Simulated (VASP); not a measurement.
# AlCl in VASP: a series of runs, part 2 of 2

VASP 6.6.1. The steps go on from the part before.

## Step 3: Single point, PBE

Contents of INCAR:

```
ALGO = Normal
EDIFF = 1E-6
ENCUT = 500
GGA = PE
GGA_COMPAT = F
ISIF = 2
ISMEAR = 0
LASPH = T
LCHARG = F
LREAL = F
LWAVE = F
NBANDS = 12
NELM = 120
PREC = Accurate
SIGMA = 0.011
```

Contents of KPOINTS:

```
k-points
0
Gamma
  8 8 8
```

Contents of POSCAR:

```
AlCl
1.0
    0.0000000000      2.8486347600      2.8486347600
    2.8486347600      0.0000000000      2.8486347600
    2.8486347600      2.8486347600      0.0000000000
Al Cl
1 1
Direct
    0.5000000000      0.5000000000      0.5000000000
    0.0000000000      0.0000000000      0.0000000000
```

Potentials or basis: VASP PAW PBE potentials, release 64 (Al, Cl).

Run with:

```console
cat potpaw_PBE.64/Al/POTCAR potpaw_PBE.64/Cl/POTCAR > POTCAR
mpirun -np 1 vasp_std > vasp.out
```

OUTCAR:

```text
EDIFF = 1E-6
   ENCUT = 500
   GGA = PE
   ISIF = 2
   ISMEAR = 0
   LASPH = T
   LREAL = F
   NELM = 120
   PREC = Accurate

 ion  position               nearest neighbor table
   1  0.500  0.500  0.500-   2 2.85   2 2.85   2 2.85   2 2.85   2 2.85   2 2.85
   2  0.000  0.000  0.000-   1 2.85   1 2.85   1 2.85   1 2.85   1 2.85   1 2.85

  LATTYP: Found a face centered cubic cell.
 ALAT       =     5.6972695200

  Lattice vectors:

 A1 = (   0.0000000000,   2.8486347600,   2.8486347600)
 A2 = (   2.8486347600,   0.0000000000,   2.8486347600)
 A3 = (   2.8486347600,   2.8486347600,   0.0000000000)

Analysis of symmetry for initial positions (statically):
=====================================================================
 Subroutine PRICEL returns:
 Original cell was already a primitive cell.

 Routine SETGRP: Setting up the symmetry group for a
 face centered cubic supercell.

 Subroutine GETGRP returns: Found 48 space group operations
 (whereof 48 operations were pure point group operations)
 out of a pool of 48 trial point group operations.

The static configuration has the point symmetry O_h .

Analysis of symmetry for dynamics (positions and initial velocities):
=====================================================================
 Subroutine PRICEL returns:
 Original cell was already a primitive cell.

 Routine SETGRP: Setting up the symmetry group for a
 face centered cubic supercell.

 Subroutine GETGRP returns: Found 48 space group operations
 (whereof 48 operations were pure point group operations)
 out of a pool of 48 trial point group operations.

The dynamic configuration has the point symmetry O_h .

 Subroutine INISYM returns: Found 48 space group operations
 (whereof 48 operations are pure point group operations),
 and found     1 'primitive' translations

----------------------------------------------------------------------------------------

                                     Primitive cell

  volume of cell :      46.2317

[... 114 lines left out ...]
   LHFCALC =     F    Hartree Fock is set to
   AEXX    =    0.0000 exact exchange contribution
   IVDW    =     0    specifies the selected vdW correction
   LEPSILON=     F    determine dielectric tensor
   LRPA    =     F    only Hartree local field effects (RPA)
 non-spin polarized calculation
 Gauss-broadening in eV      SIGMA  =   0.01
  energy-cutoff  :      500.00
  volume of cell :       46.23
 maximum number of plane-waves:      1211
 NGX is ok and might be reduce to    30
   NGX = 15   NGY = 15   NGZ = 15

 number of electron      10.0000000 magnetization

 number of electron       9.9999999 magnetization

 Free energy of the ion-electron system (eV)
  ---------------------------------------------------
  ext. energy  EPLUGINS =         0.00000000
  ---------------------------------------------------
  free energy    TOTEN  =        -5.92513372 eV

  energy without entropy =       -5.92513372  energy(sigma->0) =       -5.92513372

 E-fermi :   5.1602     XC(G=0):  -8.8629

 val. band max:        5.0545974785   @ k =   0.5000   0.0000   0.0000
 cond. band min:       5.5822152190   @ k =   0.5000   0.0000   0.0000
 fundamental gap:      0.5276177405
 Fermi energy:         5.1602034350

 k-point     1 :       0.0000    0.0000    0.0000
  band No.  band energies     occupation
      1     -12.2526      2.00000
      2       0.3215      2.00000
      3       0.3215      2.00000
      4       0.3215      2.00000
      5       1.0100      2.00000
      6      10.4086      0.00000
      7      10.4086      0.00000
      8      10.4086      0.00000
      9      10.4806      0.00000
     10      10.4806      0.00000
     11      10.4806      0.00000
     12      12.1812      0.00000
[... 331 lines left out ...]
 k-point    24 :      -0.3750    0.2500    0.1250
  band No.  band energies     occupation
      1     -11.8052      2.00000
      2      -2.2840      2.00000
      3      -0.6445      2.00000
      4      -0.1586      2.00000
      5       4.1809      2.00000
      6       6.2207      0.00000
      7       8.0730      0.00000
      8       8.3139      0.00000
      9      12.4422      0.00000
     10      12.7473      0.00000
     11      15.6250      0.00000
     12      16.1565      0.00000

 [... further k-points ...]
[... 5 lines left out ...]
  --------------------------------------------------------------------------------------
  -------------------------------------------------------------------------------------
  Total        1.6399450      1.6399450      1.6399450     -0.0000000      0.0000000     -0.0000000
  in kB       56.8328679     56.8328679     56.8328679     -0.0000000      0.0000000     -0.0000000
  external PRESSURE =      56.8328679 kB  Pullay stress =       0.0000000 kB

 VOLUME and BASIS-vectors are now :
 -----------------------------------------------------------------------------
  energy-cutoff  :      500.00
  volume of cell :       46.23
      direct lattice vectors                 reciprocal lattice vectors
     0.000000000  2.848634760  2.848634760    -0.175522677  0.175522677  0.175522677
     2.848634760  0.000000000  2.848634760     0.175522677 -0.175522677  0.175522677
     2.848634760  2.848634760  0.000000000     0.175522677  0.175522677 -0.175522677

 POSITION                                       TOTAL-FORCE (eV/Angst)
 -----------------------------------------------------------------------------------
      2.84863      2.84863      2.84863         0.000000      0.000000      0.000000
      0.00000      0.00000      0.00000         0.000000      0.000000      0.000000
 -----------------------------------------------------------------------------------
    total drift:                               -0.000000      0.000000      0.000000

  FREE ENERGIE OF THE ION-ELECTRON SYSTEM (eV)
  ---------------------------------------------------
  free  energy   TOTEN  =        -5.9251337163 eV

  energy  without entropy=       -5.9251337163  energy(sigma->0) =       -5.92513372
```

OSZICAR:

```text
N       E                     dE             d eps       ncg     rms          rms(c)
DAV:   1     0.262293708777E+02    0.26229E+02   -0.39363E+03   696   0.646E+02
DAV:   2    -0.394231151633E+01   -0.30172E+02   -0.28170E+02   896   0.104E+02
DAV:   3    -0.598342155351E+01   -0.20411E+01   -0.20359E+01   892   0.268E+01
DAV:   4    -0.600117318760E+01   -0.17752E-01   -0.17747E-01   844   0.305E+00
DAV:   5    -0.600146758977E+01   -0.29440E-03   -0.29439E-03   892   0.398E-01    0.913E+00
DAV:   6    -0.591992664341E+01    0.81541E-01   -0.28775E-01   828   0.226E+00    0.515E+00
DAV:   7    -0.592396904369E+01   -0.40424E-02   -0.56208E-02   864   0.111E+00    0.117E+00
DAV:   8    -0.592479417303E+01   -0.82513E-03   -0.85794E-03   856   0.427E-01    0.111E-01
DAV:   9    -0.592503955991E+01   -0.24539E-03   -0.58690E-04   828   0.137E-01    0.535E-02
DAV:  10    -0.592513301025E+01   -0.93450E-04   -0.15092E-04   816   0.689E-02    0.119E-02
DAV:  11    -0.592513371633E+01   -0.70608E-06   -0.23556E-06   916   0.101E-02
   1 F= -.59251337E+01 E0= -.59251337E+01  d E =-.453433E-44
```

Run time: 12 s. Hardware: 1 thread of Intel Xeon 6975P-C, shared host; peak memory 0.16 GiB.

What came out:

```
Free energy            : -5.9251 eV
Pressure               : 5.7 GPa
Band gap on the k mesh : 0.53 eV, direct
```

A k mesh can miss the band edges.
